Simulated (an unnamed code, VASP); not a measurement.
# Two plane-wave programs on InAsS3

```
In As S
1.0
     5.67191   -0.47559   -0.08080
    -2.11220    6.03823    0.27154
    -0.59086   -2.60736    9.24562
In As S
2 2 6
Cartesian
  -0.3725 0.3083 4.2954
  -0.3812 1.7582 8.1843
  0.3812 3.7735 2.7688
  1.9201 -0.4968 7.0762
  1.3423 2.0338 3.8671
  2.9036 -2.1718 8.2242
  2.2800 4.9693 2.3968
  3.8039 0.7341 6.1670
  0.2751 2.7193 0.6939
  1.0565 -1.5140 5.3331
```

Change from the starting cell: the structure that the rattled cell fell into.

Alike in both runs: functional PBE; k mesh 4 × 4 × 2; occupations gaussian, width 0.1 eV; no spin polarisation.

The unnamed code relaxed the structure, and its values are those at the end. VASP's run is a single point on that final structure, the one shown.

|  | VASP | unnamed code |
| --- | --- | --- |
| version | VASP 6.6.1 | unnamed code |
| potentials or method | VASP PAW PBE potentials, release 64 (In_d, As, S) | scalar-relativistic, plane waves, PAW |
| plane-wave cutoff (eV) | 500 | 420 |
| valence electrons in the cell | 72 | 92 |

|  | VASP | unnamed code | unnamed code less VASP |
| --- | --- | --- | --- |
| gap on the k mesh at the Fermi level (eV) | 1.36 | 1.36 | +0.003 |
| least direct gap on the mesh (eV) | 1.57 | 1.57 | -0.003 |
| pressure (GPa) | 0.1 | 0.1 | +0.03 |
| rms of the force components (eV/Å) | 0.018 | 0.012 | -0.0059 |

With one functional, cell and mesh, what is left measures potentials, basis and numerics. VASP's potentials hold 72 valence electrons a cell and the unnamed code's 92, so a difference there can come from the potentials and not from the codes.

Run times:

|  | unnamed code | VASP |
| --- | --- | --- |
| wall time | 6.4 min | not given |
| run on | 1 thread | 1 core |
| processor | Intel Xeon at 2.7 GHz | virtual AMD Turin |
| launch command | `dft run input.yaml --threads 1 --pin off --max-ram 2560MiB --backend cpu --events-out ev --progress --plain --runs-dir out` | `mpirun -np 1 vasp_std > vasp.out` |

Each time is that of a single run on a shared host, so it is rough. The unnamed code's time covers its whole relaxation, of 11 steps. The unnamed code was a development build.
